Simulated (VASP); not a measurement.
# H3C4S4N in VASP: notebook

Runs on H3C4S4N. Level: PBE+D3(BJ). Tasks: single point.

All numbers are computed with VASP 6.6.1; they aren't measurements. Logs are shortened: lines on timing, memory, paths and dates and some standing lists are left out, and cuts for length are marked.

## 1. The cell of the first run

The cell holds a disordered packing, 36 atoms: a = 9.513 Å, b = 9.513 Å, c = 9.513 Å, α = 90.00°, β = 90.00°, γ = 90.00°.

## 2. Single point, PBE+D3(BJ)

INCAR

```
SYSTEM = H3C4S4N
ALGO = Normal ; EDIFF = 1E-6
ENCUT = 520 ; GGA = PE
GGA_COMPAT = .False. ; ISIF = 2
ISMEAR = -1 ; IVDW = 12
LASPH = .True. ; LCHARG = .False.
LREAL = Auto ; LWAVE = .False.
NBANDS = 96 ; NELM = 120
PREC = Accurate ; SIGMA = 0.02
```

KPOINTS

```
k-points
0
Gamma
  1 1 1
  0 0 0
```

POSCAR

```
H3C4S4N
1.0
    9.5133700000      0.0000000000      0.0000000000
    0.0000000000      9.5133700000      0.0000000000
    0.0000000000      0.0000000000      9.5133700000
C N H S
12 3 9 12
Direct
    0.2529492703      0.7926528664      0.9861069211
    0.1757421397      0.6816196574      0.9213874789
    0.2894768100      0.2679492125      0.8923336315
    0.2937760226      0.1695088071      1.0148033767
    0.4540136671      0.9226909076      0.3559306534
    0.4627907881      0.7709781077      0.3300407742
    1.0169477273     -0.0236824595      0.7866928333
    0.0275401882      0.3118663523      0.3145888366
    0.6951584980      0.4586597599      0.7939773182
    0.8689244716      0.7074359559      0.2039340423
    0.5491324315      0.2819610716      0.3237023263
    0.6272435530      0.9984684712      0.6734522046
    0.1299329260      0.5783334402      0.8714367254
    0.3122657901      0.0721826230      1.0897715531
    0.5050471074      0.6605755899      0.2902546626
    0.3584008611      0.7610342076      1.0177466029
    0.2688742265      0.8764296984      0.9071233433
    0.2197433717      0.8411950760      1.0923258530
    0.3868029941      0.3140317259      0.8931535302
    0.2831173391      0.1984470277      0.8074636012
    0.2062886233      0.3570974324      0.8709216608
    0.4262632485      0.9688364901      0.2611272346
    0.4114630252      0.9356200800      0.4599947232
    0.5663292818      0.9325927616      0.3724547663
    0.8910512258     -0.0179011223      0.8999124390
    1.1255737977     -0.0139382784      0.6636659775
    0.0017554242      0.2861761920      0.4736702136
    0.0409423790      0.3539334642      0.1573679989
    0.6888095386      0.5887293357      0.6956630511
    0.6537220775      0.3158712423      0.8775859659
    0.7555366815      0.6869805337      0.0823787995
    0.9341379553      0.6704459093      0.3453981081
    0.4101806195      0.2655736085      0.4161826987
    0.6846785103      0.3028790008      0.2456858085
    0.4902153496      0.9826591418      0.7789563530
    0.7561778844      0.9866219857      0.5757896518
```

Potentials or basis: VASP PAW PBE potentials, release 64 (C, N, H, S).

Command:

```sh
> cat potpaw_PBE.64/C/POTCAR potpaw_PBE.64/N/POTCAR potpaw_PBE.64/H/POTCAR potpaw_PBE.64/S/POTCAR > POTCAR
> mpirun -np 1 vasp_gam > vasp.out
```

OUTCAR:

```text
SYSTEM = H3C4S4N
   EDIFF = 1E-6
   ENCUT = 520
   GGA = PE
   ISIF = 2
   ISMEAR = -1
   IVDW = 12
   LASPH = .True.
   LREAL = Auto
   NELM = 120
   PREC = Accurate
 IVDW          = 12

 ion  position               nearest neighbor table
   1  0.253  0.793  0.986-  16 1.09  17 1.11  18 1.16   2 1.43
   2  0.176  0.682  0.921-  13 1.18   1 1.43
   3  0.289  0.268  0.892-  19 1.02  20 1.05  21 1.18   4 1.50
   4  0.294  0.170  0.015-  14 1.18   3 1.50
   5  0.454  0.923  0.356-  22 1.04  23 1.08  24 1.08   6 1.47
   6  0.463  0.771  0.330-  15 1.19   5 1.47
   7  0.017  0.976  0.787-  26 1.56  25 1.61
   8  0.028  0.312  0.315-  27 1.55  28 1.55
   9  0.695  0.459  0.794-  29 1.55  30 1.62
  10  0.869  0.707  0.204-  32 1.52  31 1.59
  11  0.549  0.282  0.324-  34 1.50  33 1.60
  12  0.627  0.998  0.673-  36 1.54  35 1.65
  13  0.130  0.578  0.871-   2 1.18
  14  0.312  0.072  0.090-   4 1.18
  15  0.505  0.661  0.290-   6 1.19
  16  0.358  0.761  0.018-   1 1.09
  17  0.269  0.876  0.907-   1 1.11
  18  0.220  0.841  0.092-   1 1.16
[... 16 lines left out ...]
  35  0.490  0.983  0.779-  12 1.65
  36  0.756  0.987  0.576-  12 1.54

  LATTYP: Found a simple cubic cell.
 ALAT       =     9.5133700000

  Lattice vectors:

 A1 = (   9.5133700000,   0.0000000000,   0.0000000000)
 A2 = (   0.0000000000,   9.5133700000,   0.0000000000)
 A3 = (   0.0000000000,   0.0000000000,   9.5133700000)

Analysis of symmetry for initial positions (statically):
=====================================================================
 Subroutine PRICEL returns:
 Original cell was already a primitive cell.

 Routine SETGRP: Setting up the symmetry group for a
 simple cubic supercell.

 Subroutine GETGRP returns: Found  1 space group operations
 (whereof  1 operations were pure point group operations)
 out of a pool of 48 trial point group operations.

The static configuration has the point symmetry C_1 .

Analysis of symmetry for dynamics (positions and initial velocities):
=====================================================================
 Subroutine PRICEL returns:
 Original cell was already a primitive cell.

 Routine SETGRP: Setting up the symmetry group for a
 simple cubic supercell.

 Subroutine GETGRP returns: Found  1 space group operations
 (whereof  1 operations were pure point group operations)
 out of a pool of 48 trial point group operations.

The dynamic configuration has the point symmetry C_1 .

 Subroutine INISYM returns: Found  1 space group operations
 (whereof  1 operations are pure point group operations),
 and found     1 'primitive' translations

----------------------------------------------------------------------------------------

                                     Primitive cell

  volume of cell :     861.0000

  direct lattice vectors                    reciprocal lattice vectors
     9.513370000  0.000000000  0.000000000     0.105115222  0.000000000  0.000000000
     0.000000000  9.513370000  0.000000000     0.000000000  0.105115222  0.000000000
     0.000000000  0.000000000  9.513370000     0.000000000  0.000000000  0.105115222

  length of vectors
     9.513370000  9.513370000  9.513370000     0.105115222  0.105115222  0.105115222

  position of ions in fractional coordinates (direct lattice)
     0.252949270  0.792652866  0.986106921
     0.175742140  0.681619657  0.921387479
     0.289476810  0.267949212  0.892333632
     0.293776023  0.169508807  0.014803377
     0.454013667  0.922690908  0.355930653
     0.462790788  0.770978108  0.330040774
[... 28 lines left out ...]
     0.490215350  0.982659142  0.778956353
     0.756177884  0.986621986  0.575789652

  ion indices of the primitive-cell ions
   primitive index   ion index
                 1           1
                 2           2
                 3           3
                 4           4
                 5           5
                 6           6
[... 28 lines left out ...]
                35          35
                36          36

----------------------------------------------------------------------------------------

 KPOINTS: k-points

Automatic generation of k-mesh.
 Grid dimensions read from file:
 generate k-points for:    1    1    1

 Generating k-lattice:

  Cartesian coordinates                     Fractional coordinates (reciprocal lattice)
     0.105115222  0.000000000  0.000000000     1.000000000  0.000000000  0.000000000
     0.000000000  0.105115222  0.000000000     0.000000000  1.000000000  0.000000000
     0.000000000  0.000000000  0.105115222     0.000000000  0.000000000  1.000000000

  Length of vectors
     0.105115222  0.105115222  0.105115222

  Shift w.r.t. Gamma in fractional coordinates (k-lattice)
     0.000000000  0.000000000  0.000000000

 Subroutine IBZKPT returns following result:
 ===========================================

 Found      1 irreducible k-points:

 Following reciprocal coordinates:
            Coordinates               Weight
  0.000000  0.000000  0.000000      1.000000
   k-points           NKPTS =      1   k-points in BZ     NKDIM =      1   number of bands    NBANDS=     96
   number of dos      NEDOS =    301   number of ions     NIONS =     36
   total plane-waves  NPLWV = 373248
   dimension x,y,z NGX =    72 NGY =   72 NGZ =   72
   dimension x,y,z NGXF=   144 NGYF=  144 NGZF=  144
   ions per type =              12   3   9  12
   NGX,Y,Z   is equivalent  to a cutoff of  12.58, 12.58, 12.58 a.u.
   NGXF,Y,Z  is equivalent  to a cutoff of  25.16, 25.16, 25.16 a.u.
 SYSTEM =  H3C4S4N
   PREC   = accura    normal or accurate (medium, high low for compatibility)
   ISTART =      0    job   : 0-new  1-cont  2-samecut
   ICHARG =      2    charge: 1-file 2-atom 10-const
   ISPIN  =      1    spin polarized calculation?
   LNONCOLLINEAR =      F non collinear calculations
   LSORBIT =      F    spin-orbit coupling
   LASPH  =      T    aspherical Exc in radial PAW
   ENCUT  =  520.0 eV  38.22 Ry    6.18 a.u.  17.69 17.69 17.69*2*pi/ulx,y,z
   NELM   =    120;   NELMIN=  2; NELMDL= -5     # of ELM steps
   EDIFF  = 0.1E-05   stopping-criterion for ELM
   LREAL  =      T    real-space projection
   EDIFFG = 0.1E-04   stopping-criterion for IOM
   NSW    =      0    number of steps for IOM
   IBRION =     -1    ionic relax: 0-MD 1-quasi-New 2-CG
   NFREE  =      0    steps in history (QN), initial steepest desc. (CG)
   ISIF   =      2    stress and relaxation
   ISYM   =      2    0-nonsym 1-usesym 2-fastsym
   POTIM  = 0.5000    time-step for ionic-motion
   TEBEG  =    0.0;   TEEND  =   0.0 temperature during run
   PSTRESS=    0.0 pullay stress
   NELECT =     144.0000    total number of electrons
   NUPDOWN=      -1.0000    fix difference up-down
   EMIN   =  10.00;   EMAX   =-10.00  energy-range for DOS
   EFERMI =   0.00;   METHOD = LEGACY
   ISMEAR =    -1;   SIGMA  =   0.02  broadening in eV -4-tet -1-fermi 0-gaus
   EFERMI_NEDOS =   21; number of points for ismear=-14 and -15
   IALGO  =     38    algorithm
   IMIX   =      4    mixing-type and parameters
     AMIX     =   0.40;   BMIX     =  1.00
     AMIX_MAG =   1.60;   BMIX_MAG =  1.00
  volume/ion in A,a.u.               =      23.92       161.40
  Fermi-wavevector in a.u.,A,eV,Ry     =   0.901975  1.704486 11.069146  0.813559
  Thomas-Fermi vector in A             =   2.025122
   LORBIT       =      0    0 simple, 1 ext, 2 COOP (PROOUT), +10 PAW based schemes
   GGA     = PE    functional components
   LHFCALC =     F    Hartree Fock is set to
   AEXX    =    0.0000 exact exchange contribution
   IVDW    =    12    specifies the selected vdW correction
   LEPSILON=     F    determine dielectric tensor
   LRPA    =     F    only Hartree local field effects (RPA)
 non-spin polarized calculation
  energy-cutoff  :      520.00
  volume of cell :      861.00
 maximum number of plane-waves:     11516
 NGX is ok and might be reduce to    70
   NGX = 35   NGY = 35   NGZ = 35

 number of electron     144.0000009 magnetization

 Free energy of the ion-electron system (eV)
  ---------------------------------------------------
  ext. energy  EPLUGINS =         0.00000000
  ---------------------------------------------------
  free energy    TOTEN  =      -207.47566513 eV

  energy without entropy =     -207.47566513  energy(sigma->0) =     -207.47566513

 E-fermi :  -1.5085     XC(G=0):  -6.3472

 val. band max:       -2.0106682941   @ k =   0.0000   0.0000   0.0000
 cond. band min:       0.7434146396   @ k =   0.0000   0.0000   0.0000
 fundamental gap:      2.7540829337
 Fermi energy:        -1.5085402774

 k-point     1 :       0.0000    0.0000    0.0000
  band No.  band energies     occupation
      1     -18.5544      2.00000
      2     -18.4376      2.00000
      3     -18.0601      2.00000
      4     -17.3445      2.00000
      5     -17.1655      2.00000
      6     -17.1445      2.00000
[... 76 lines left out ...]
     83       1.7098      0.00000
     84       1.9073      0.00000
 [bands above 84 left out]

------------------------ aborting loop because EDIFF is reached ----------------------------------------

 Edisp (eV)   -3.01089

 E8    (eV) :    -0.9288

  FORCE on cell =-STRESS in cart. coord.  units (eV):
  Direction    XX          YY          ZZ          XY          YZ          ZX
  --------------------------------------------------------------------------------------
  -------------------------------------------------------------------------------------
  Total      -2.11851    -4.79430    -2.56370     1.85321     2.67505     4.82206
  in kB      -3.94219    -8.92140    -4.77062     3.44851     4.97783     8.97306
  external pressure =       -5.88 kB  Pullay stress =        0.00 kB

 VOLUME and BASIS-vectors are now :
 -----------------------------------------------------------------------------
  energy-cutoff  :      520.00
  volume of cell :      861.00
      direct lattice vectors                 reciprocal lattice vectors
     9.513370000  0.000000000  0.000000000     0.105115222  0.000000000  0.000000000
     0.000000000  9.513370000  0.000000000     0.000000000  0.105115222  0.000000000
     0.000000000  0.000000000  9.513370000     0.000000000  0.000000000  0.105115222

 POSITION                                       TOTAL-FORCE (eV/Angst)
 -----------------------------------------------------------------------------------
      2.40640      7.54080      9.38120         0.371733      1.577320      1.203848
      1.67190      6.48450      8.76550        -0.241697     -1.748593      0.113747
      2.75390      2.54910      8.48910        -2.990996      0.283228      1.635838
      2.79480      1.61260      0.14083        -0.320865     -0.479872     -0.048692
      4.31920      8.77790      3.38610         1.587776     -3.160559      1.631233
      4.40270      7.33460      3.13980         0.968905     -1.953422     -1.263451
[... 28 lines left out ...]
      4.66360      9.34840      7.41050         2.720636      0.476233     -1.932080
      7.19380      9.38610      5.47770        -0.019761      0.350681     -0.432561
 -----------------------------------------------------------------------------------
    total drift:                                0.008620      0.016024      0.002890

  FREE ENERGIE OF THE ION-ELECTRON SYSTEM (eV)
  ---------------------------------------------------
  free  energy   TOTEN  =      -210.4865547657 eV

  energy  without entropy=     -210.4865547656  energy(sigma->0) =     -210.48655477
```

Run time: 2.6 min. Hardware: 1 thread of Intel Xeon (Emerald Rapids), shared host; peak memory 0.73 GiB.

What came out:

- Free energy: -210.4866 eV
- Pressure: -0.6 GPa
- Largest force: 4.314 eV/Å
- Band gap on the k mesh: 2.75 eV
- Dispersion energy per atom: -0.084 eV

Forces in eV/Å, atoms in the order of the input:
```
C    0.372  1.577  1.204
C   -0.242 -1.749  0.114
C   -2.991  0.283  1.636
C   -0.321 -0.480 -0.049
C    1.588 -3.161  1.631
C    0.969 -1.953 -1.263
C   -2.035  0.537  1.311
C   -0.153  0.397 -0.237
C   -1.685 -2.088  0.685
C   -2.857 -1.190 -2.069
C   -3.494 -0.357  2.505
C   -2.587 -0.897  1.945
N    0.047  1.010  0.258
N   -0.264  1.775 -0.811
N   -1.187  1.409  0.850
H    0.410 -0.628 -0.293
H   -0.262 -0.019  0.450
H   -0.499 -0.676 -1.682
H    2.545  1.430 -0.236
H   -0.025 -1.050 -1.736
H    0.993 -1.549  1.178
H   -1.252  1.613 -1.265
H   -0.970  0.896  0.080
H    0.665  0.975  0.011
S    2.231 -0.234 -1.235
S   -0.013 -0.249  0.194
S    0.110 -0.207  0.271
S    0.101 -0.174 -0.036
S    0.586  0.178  0.062
S    1.291  1.975 -0.904
S    1.277  0.873  0.324
S    1.596  0.360  1.809
S    1.125  0.214 -0.804
S    2.229  0.329 -1.533
S    2.721  0.476 -1.932
S   -0.020  0.351 -0.433
```

Levels at points of the mesh, in eV from the valence-band top:
```
           k point  band 70  band 71  band 72  band 73  band 74  band 75
(0.00, 0.00, 0.00)    -0.20    -0.16     0.00     2.75     2.80     2.88
```

Caveat: the k points lie up to 0.66 Å⁻¹ apart; the atoms stand as in a frame of molecular dynamics.

[end of part 1 of 2]
